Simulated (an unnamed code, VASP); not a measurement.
# Mg3Sb2 in VASP and in the unnamed code

```
Mg Sb
1.0
     4.56967    0.00000    0.00000
    -2.28483    3.95745    0.00000
     0.00000    0.00000    7.24000
Mg Sb
3 2
Cartesian
  0.0000 2.6383 4.5877
  2.2848 1.3191 2.6523
  0.0000 0.0000 0.0000
  0.0000 2.6383 1.6562
  2.2848 1.3191 5.5838
```

Alike in both runs: task single point; functional PBE; k mesh 6 × 6 × 4; occupations fermi-dirac, width 0.02 eV; no spin polarisation.

|  | VASP | unnamed code |
| --- | --- | --- |
| version | VASP 6.6.1 | unnamed code |
| potentials or method | VASP PAW PBE potentials, release 64 (Mg_sv, Sb_d_GW) | plane waves, PAW |
| plane-wave cutoff (eV) | 840 | 420 |
| valence electrons in the cell | 60 | 60 |

|  | VASP | unnamed code | unnamed code less VASP |
| --- | --- | --- | --- |
| pressure (GPa) | 0.8 | 0.9 | +0.09 |
| traceless stress, the component that is largest in VASP (GPa) | -0.17 | -0.16 | +0.010 |
| rms of the force components (eV/Å) | 0.061 | 0.059 | -0.0018 |

Atom by atom the forces differ by 0.002 eV/Å (rms over components).

Neither program's run includes spin-orbit coupling.

Run times:

|  | VASP | unnamed code |
| --- | --- | --- |
| wall time | not given | 13 s |
| run on | 1 core | 4 threads |
| processor | AMD EPYC 7R43 (Zen 3) | AMD EPYC (Zen 3) |
| launch command | `mpirun -np 1 vasp_std > vasp.out` | `dft run input.yaml --threads 4 --pin off --max-ram 9216MiB --backend cpu --events-out ev --progress --plain --runs-dir out` |

Each time is that of a single run on a host shared with other jobs, which can slow it. A time includes anything else that the run computed. The unnamed code was a development build. These times show the scale of the cost.
